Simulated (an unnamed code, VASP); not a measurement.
# Two plane-wave programs on SnS2

```
S Sn
1.0
     3.71266    0.00000    0.00000
    -1.85633    3.21526    0.00000
     0.00000    0.00000   24.32000
S Sn
2 1
Direct
  0.33333 0.66667 0.31248
  0.66667 0.33333 0.43298
  0.00000 0.00000 0.37270
```

Alike in both runs: task single point; functional HSE06; k mesh 6 × 6 × 1; occupations gaussian, width 0.04 eV; no spin polarisation.

|  | VASP | unnamed code |
| --- | --- | --- |
| version | VASP 6.6.1 | unnamed code |
| potentials or method | VASP PAW PBE potentials, release 64 (S, Sn_d), cutoff 400 eV | scalar-relativistic, plane waves, PAW |
| valence electrons in the cell | 26 | 26 |

The unnamed code gave:

- gap on the k mesh at the Fermi level (eV): 2.42
- least direct gap on the mesh (eV): 2.67

Which values does VASP return?

gap on the k mesh at the Fermi level (eV): 2.42; least direct gap on the mesh (eV): 2.66.

The functional is the same, so the differences come from potentials, cutoffs and numerics. The unnamed code's warnings: xc potential rough in thin density.

Cost of the runs:

- unnamed code: 94 s of wall time on 2 threads of an Intel Xeon Platinum 8259CL (Skylake/Cascade Lake), started by `dft run input.yaml --threads 2 --pin off --max-ram 5120MiB --backend cpu --events-out ev --progress --plain --runs-dir out`.

Each run was timed once on a host shared with other jobs, which can slow it. A run may also have computed things that aren't shown. The unnamed code was a development build.
